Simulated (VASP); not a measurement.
Input of a VASP 6.6.1 run:

Contents of INCAR:

```
SYSTEM = ZnCdH4
ALGO     = Normal         ! electronic algorithm
EDIFF    = 1E-6           ! SCF threshold, eV
ENCUT    = 500            ! plane-wave cutoff, eV
GGA      = PE             ! functional
GGA_COMPAT= .FALSE.      
ISIF     = 2              ! what is computed and relaxed
ISMEAR   = 0              ! smearing method
LASPH    = .TRUE.         ! aspherical terms in the spheres
LCHARG   = .TRUE.         ! write CHGCAR
LELF     = .TRUE.         ! ELF
LREAL    = .FALSE.        ! projectors in reciprocal space
LVHAR    = .TRUE.       
LWAVE    = .FALSE.        ! write WAVECAR
NBANDS   = 23             ! bands
NELM     = 120            ! most SCF steps
PREC     = Accurate       ! precision mode
SIGMA    = 0.1            ! smearing width, eV
```

Contents of KPOINTS:

```
k-points
0
G
  10 10 10
  0 0 0
```

The input POSCAR:

```
ZnCdH4
1.0
    0.0000000000      3.0352792715      3.0352792715
    3.0352792715      0.0000000000      3.0352792715
    3.0352792715      3.0352792715      0.0000000000
Zn Cd H
1 1 4
Direct
    0.0000000000      0.0000000000      0.0000000000
    0.2500000000      0.2500000000      0.2500000000
    0.6674404514      0.6674404514      0.9976786457
    0.6674404514      0.9976786457      0.6674404514
    0.6674404514      0.6674404514      0.6674404514
    0.9976786457      0.6674404514      0.6674404514
```

Potentials or basis: VASP PAW PBE potentials, release 64 (Zn, Cd, H).

Launch:

```console
$ cat potpaw_PBE.64/Zn/POTCAR potpaw_PBE.64/Cd/POTCAR potpaw_PBE.64/H/POTCAR > POTCAR
$ mpirun -np 1 vasp_std > vasp.out
```

(1) Estimate the band gap on the k mesh.

(2) Predict the pressure.

## Answers

(1) zero (bands 14 and 15 overlap by 2.53 eV).

(2) 0.2 GPa.

Timing: the PBE single point behind this (6 atoms in its input) needed 66 s on one MPI rank of Intel Xeon (Emerald Rapids). The host was shared with other jobs, which can slow a run.
